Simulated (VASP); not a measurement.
# Co (P6_3/mmc) in VASP: single point with PBE

Aim: the single point of Co with PBE.

Program: VASP 6.6.1. These are calculated values, not measurements. Logs are shortened: lines on timing, memory, paths and dates and some standing lists are left out, and cuts for length are marked.

### Step 1. The cell of the first run

Symmetry: P6_3/mmc, No. 194, hexagonal system. Conventional cell: a = 2.507 Å, b = 2.507 Å, c = 4.070 Å, α = 90.00°, β = 90.00°, γ = 120.00°. Within 3.3 Å of Co (site symmetry -6m2) lie 12 Co at 2.50 to 2.51 Å.

### Step 2. Single point, PBE

POSCAR reads:

```
Co
1.0
    2.5074000000      0.0000000000      0.0000000000
   -1.2537000000      2.1714720974      0.0000000000
    0.0000000000      0.0000000000      4.0699000000
Co
2
Direct
    0.3333333333      0.6666666667      0.2500000000
    0.6666666667      0.3333333333      0.7500000000
```

INCAR.step1 reads:

```
SYSTEM = Co
PREC = Accurate ; ENCUT = 520
EDIFF = 1E-6 ; ISMEAR = -1
SIGMA = 0.08 ; LREAL = .FALSE.
LASPH = .TRUE. ; NELM = 120
ALGO = Normal ; ISIF = 2
LWAVE = .FALSE. ; LCHARG = .TRUE.
LMAXMIX = 4 ; GGA = PE
NBANDS = 16 ; GGA_COMPAT = .FALSE.
NEDOS = 2001 ; LORBIT = 11
```

KPOINTS.step1 reads:

```
regular mesh
0
G
  15 15 8
  0 0 0
```

INCAR.step2 reads:

```
SYSTEM = Co
PREC = Accurate ; ENCUT = 520
EDIFF = 1E-6 ; ISMEAR = -5
SIGMA = 0.08 ; LREAL = .FALSE.
LASPH = .TRUE. ; NELM = 120
ALGO = Normal ; ISIF = 2
LWAVE = .FALSE. ; LCHARG = .FALSE.
LMAXMIX = 4 ; GGA = PE
LORBIT = 10 ; NEDOS = 2001
ICHARG = 11 ; GGA_COMPAT = .FALSE.
```

KPOINTS.step2 reads:

```
regular mesh
0
G
  23 23 12
  0 0 0
```

Potentials or basis: VASP PAW PBE potentials, release 64 (Co).

The run is started by

```
cat potpaw_PBE.64/Co/POTCAR > POTCAR
cp INCAR.step1 INCAR
cp KPOINTS.step1 KPOINTS
mpirun -np 1 vasp_std > vasp.out
cp INCAR.step2 INCAR
cp KPOINTS.step2 KPOINTS
mpirun -np 1 vasp_std > vasp.out
```

OUTCAR:

```text
SYSTEM = Co
   PREC = Accurate
   ENCUT = 520
   EDIFF = 1E-6
   ISMEAR = -5
   LREAL = .FALSE.
   LASPH = .TRUE.
   NELM = 120
   ISIF = 2
   GGA = PE
   LORBIT = 10
   ICHARG = 11

 ion  position               nearest neighbor table
   1  0.333  0.667  0.250-   2 2.50   2 2.50   2 2.50   2 2.50   2 2.50   2 2.50
   2  0.667  0.333  0.750-   1 2.50   1 2.50   1 2.50   1 2.50   1 2.50   1 2.50

  LATTYP: Found a hexagonal cell.
 ALAT       =     2.5074000000
 C/A-ratio  =     1.6231554598

  Lattice vectors:

 A1 = (   2.5074000000,   0.0000000000,   0.0000000000)
 A2 = (  -1.2537000000,   2.1714720974,   0.0000000000)
 A3 = (   0.0000000000,   0.0000000000,   4.0699000000)

Analysis of symmetry for initial positions (statically):
=====================================================================
 Subroutine PRICEL returns:
 Original cell was already a primitive cell.

 Routine SETGRP: Setting up the symmetry group for a
 hexagonal supercell.

 Subroutine GETGRP returns: Found 24 space group operations
 (whereof 12 operations were pure point group operations)
 out of a pool of 24 trial point group operations.

The static configuration has the point symmetry D_3d.
 The point group associated with its full space group is D_6h.

Analysis of symmetry for dynamics (positions and initial velocities):
=====================================================================
 Subroutine PRICEL returns:
 Original cell was already a primitive cell.

 Routine SETGRP: Setting up the symmetry group for a
 hexagonal supercell.

 Subroutine GETGRP returns: Found 24 space group operations
 (whereof 12 operations were pure point group operations)
 out of a pool of 24 trial point group operations.

The dynamic configuration has the point symmetry D_3d.
 The point group associated with its full space group is D_6h.

 Subroutine INISYM returns: Found 24 space group operations
 (whereof 12 operations are pure point group operations),
 and found     1 'primitive' translations

----------------------------------------------------------------------------------------

                                     Primitive cell

  volume of cell :      22.1596

  direct lattice vectors                    reciprocal lattice vectors
     2.507400000  0.000000000  0.000000000     0.398819494  0.230258542  0.000000000
    -1.253700000  2.171472097  0.000000000     0.000000000  0.460517085  0.000000000
     0.000000000  0.000000000  4.069900000     0.000000000  0.000000000  0.245706283
[... 98 lines left out ...]
   NUPDOWN=      -1.0000    fix difference up-down
   EMIN   =  10.00;   EMAX   =-10.00  energy-range for DOS
   EFERMI =   0.00;   METHOD = LEGACY
   ISMEAR =    -5;   SIGMA  =   0.08  broadening in eV -4-tet -1-fermi 0-gaus
   EFERMI_NEDOS =   21; number of points for ismear=-14 and -15
   IALGO  =     38    algorithm
   IMIX   =      4    mixing-type and parameters
     AMIX     =   0.40;   BMIX     =  1.00
     AMIX_MAG =   1.60;   BMIX_MAG =  1.00
  volume/ion in A,a.u.               =      11.08        74.77
  Fermi-wavevector in a.u.,A,eV,Ry     =   1.527490  2.886538 31.745475  2.333227
  Thomas-Fermi vector in A             =   2.635379
   LORBIT       =     10    0 simple, 1 ext, 2 COOP (PROOUT), +10 PAW based schemes
   GGA     = PE    functional components
   LHFCALC =     F    Hartree Fock is set to
   AEXX    =    0.0000 exact exchange contribution
   IVDW    =     0    specifies the selected vdW correction
   LEPSILON=     F    determine dielectric tensor
   LRPA    =     F    only Hartree local field effects (RPA)
 non-spin polarized calculation
 Fermi weights with tetrahedron method with Bloechl corrections
  energy-cutoff  :      520.00
  volume of cell :       22.16
 maximum number of plane-waves:       612
 NGX is ok and might be reduce to    20

 number of electron      18.0000002 magnetization

 Free energy of the ion-electron system (eV)
  ---------------------------------------------------
  ext. energy  EPLUGINS =         0.00000000
  ---------------------------------------------------
  free energy    TOTEN  =       -13.55473946 eV

  energy without entropy =      -13.55473946  energy(sigma->0) =      -13.55473946

 E-fermi :   9.8551     XC(G=0): -13.2976

 val. band max:        9.8798516616   @ k =   0.1304   0.0435   0.5000
 cond. band min:       9.8058273479   @ k =   0.1304   0.0000   0.5000
 fundamental gap:     -0.0740243136
 Fermi energy:         9.8551150263

 k-point     1 :       0.0000    0.0000    0.0000
  band No.  band energies     occupation
      1       1.1625      2.00000
      2       5.3608      2.00000
      3       8.0879      2.00000
      4       8.1457      2.00000
      5       8.1457      2.00000
      6       8.4645      2.00000
      7       8.4645      2.00000
      8       8.8380      2.00000
      9       8.8380      2.00000
     10       9.8121      2.00000
     11       9.9377      0.00000
     12       9.9377      0.00000
     13      16.5023      0.00000
[... 354 lines left out ...]
  band No.  band energies     occupation
      1       1.9341      2.00000
      2       5.8201      2.00000
      3       7.6414      2.00000
      4       7.9245      2.00000
      5       8.2841      2.00000
      6       8.4732      2.00000
      7       8.5249      2.00000
      8       8.5295      2.00000
      9       8.8173      2.00000
     10       8.8295      2.00000
     11      10.0093      0.00000
     12      12.4626      0.00000
     13      16.6270      0.00000

 [... further k-points ...]
[... 5 lines left out ...]
  --------------------------------------------------------------------------------------
  -------------------------------------------------------------------------------------
  Total       -2.4020945     -2.4020945     -2.6391193     -0.0000000      0.0000000     -0.0000000
  in kB     -173.6756989   -173.6756989   -190.8130176     -0.0000000      0.0000000     -0.0000000
  external PRESSURE =    -179.3881385 kB  Pullay stress =       0.0000000 kB

 VOLUME and BASIS-vectors are now :
 -----------------------------------------------------------------------------
  energy-cutoff  :      520.00
  volume of cell :       22.16
      direct lattice vectors                 reciprocal lattice vectors
     2.507400000  0.000000000  0.000000000     0.398819494  0.230258542  0.000000000
    -1.253700000  2.171472097  0.000000000     0.000000000  0.460517085  0.000000000
     0.000000000  0.000000000  4.069900000     0.000000000  0.000000000  0.245706283

 POSITION                                       TOTAL-FORCE (eV/Angst)
 -----------------------------------------------------------------------------------
     -0.00000      1.44765      1.01747        -0.000000      0.000000      0.000000
      1.25370      0.72382      3.05242         0.000000     -0.000000      0.000000
 -----------------------------------------------------------------------------------
    total drift:                                0.000000      0.000000     -0.000000

  FREE ENERGIE OF THE ION-ELECTRON SYSTEM (eV)
  ---------------------------------------------------
  free  energy   TOTEN  =       -13.5547394593 eV

  energy  without entropy=      -13.5547394593  energy(sigma->0) =      -13.55473946

 total charge

# of ion       s       p       d       tot
------------------------------------------
    1        0.472   0.495   7.265   8.232
    2        0.472   0.495   7.265   8.232
--------------------------------------------------
tot          0.944   0.990  14.531  16.465
```

OSZICAR.step1:

```text
N       E                     dE             d eps       ncg     rms          rms(c)
DAV:   1     0.740459194855E+02    0.74046E+02   -0.84461E+03  4472   0.152E+03
DAV:   2    -0.140785530202E+02   -0.88124E+02   -0.81024E+02  4320   0.236E+02
DAV:   3    -0.162076927509E+02   -0.21291E+01   -0.20778E+01  5200   0.506E+01
DAV:   4    -0.162426159834E+02   -0.34923E-01   -0.34913E-01  6184   0.494E+00
DAV:   5    -0.162428212304E+02   -0.20525E-03   -0.20524E-03  5384   0.379E-01    0.140E+01
DAV:   6    -0.141936622424E+02    0.20492E+01   -0.12664E+01  4568   0.747E+01    0.597E+00
DAV:   7    -0.136586766677E+02    0.53499E+00   -0.20604E+00  4800   0.281E+01    0.161E+00
DAV:   8    -0.136279016547E+02    0.30775E-01   -0.19066E-02  7016   0.226E+00    0.572E-01
DAV:   9    -0.136215530832E+02    0.63486E-02   -0.13895E-03  6632   0.515E-01    0.803E-02
DAV:  10    -0.136215729367E+02   -0.19853E-04   -0.85045E-05  4984   0.116E-01    0.415E-02
DAV:  11    -0.136215741300E+02   -0.11933E-05   -0.24445E-06  5120   0.260E-02    0.502E-03
DAV:  12    -0.136215751389E+02   -0.10089E-05   -0.71029E-07  3016   0.109E-02    0.163E-03
DAV:  13    -0.136215751392E+02   -0.24625E-09   -0.15425E-07  2496   0.432E-03
   1 F= -.13621575E+02 E0= -.13557361E+02  d E =-.128428E+00
```

Wall time 92 s (1 thread of Oxide Virtual Turin-like, shared host); peak memory 0.19 GiB.

What came out:

| Item | Value |
| --- | --- |
| Valence electrons inside the program's atomic spheres | Co 8.23 |

Caveat: the run has no spin polarisation. Spin polarisation is off, so any magnetic state and its effect on volume and gap are missing.
